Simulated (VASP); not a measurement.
A run of VASP 6.6.1:

The input INCAR:

```
SYSTEM = CaGaSiH
PREC = Accurate
ENCUT = 400
EDIFF = 1E-6
ISMEAR = -1
SIGMA = 0.1
LREAL = .False.
LASPH = .True.
NELM = 120
ALGO = Normal
ISIF = 2
LWAVE = .False.
LCHARG = .True.
GGA = PE
LELF = .True.
LVHAR = .True.
NBANDS = 22
GGA_COMPAT = .False.
```

File KPOINTS:

```
regular mesh
0
Gamma
  4 4 3
  0 0 0
```

POSCAR

```
CaGaSiH
1.0
    4.2746680000      0.6318620000      0.5340550000
    1.2866320000      4.0606210000     -0.0919450000
    0.8746810000      0.1593170000      4.8587910000
Ga H Si Ca
1 1 1 1
Direct
    0.8764482881      0.9946139181      0.7645603991
    0.5547249717      0.1155150414      0.2368332751
    0.4490513790      0.6881319811      0.9436615324
    0.8947420364      0.4852177332      0.2699912151
```

Potentials or basis: VASP PAW PBE potentials, release 64 (Ga_d, H, Si, Ca_sv).

Launch:

```sh
$ cat potpaw_PBE.64/Ga_d/POTCAR potpaw_PBE.64/H/POTCAR potpaw_PBE.64/Si/POTCAR potpaw_PBE.64/Ca_sv/POTCAR > POTCAR
$ mpirun -np 1 vasp_std > vasp.out
```

Hardware: 1 thread of Intel Xeon 8481C (shared host).

Problem. How long does it take, and how much memory?

Solution. Run time: 51 s on 1 thread of Intel Xeon 8481C (shared host), peak memory 0.18 GiB. Counts: scf iterations 13, k points 26.
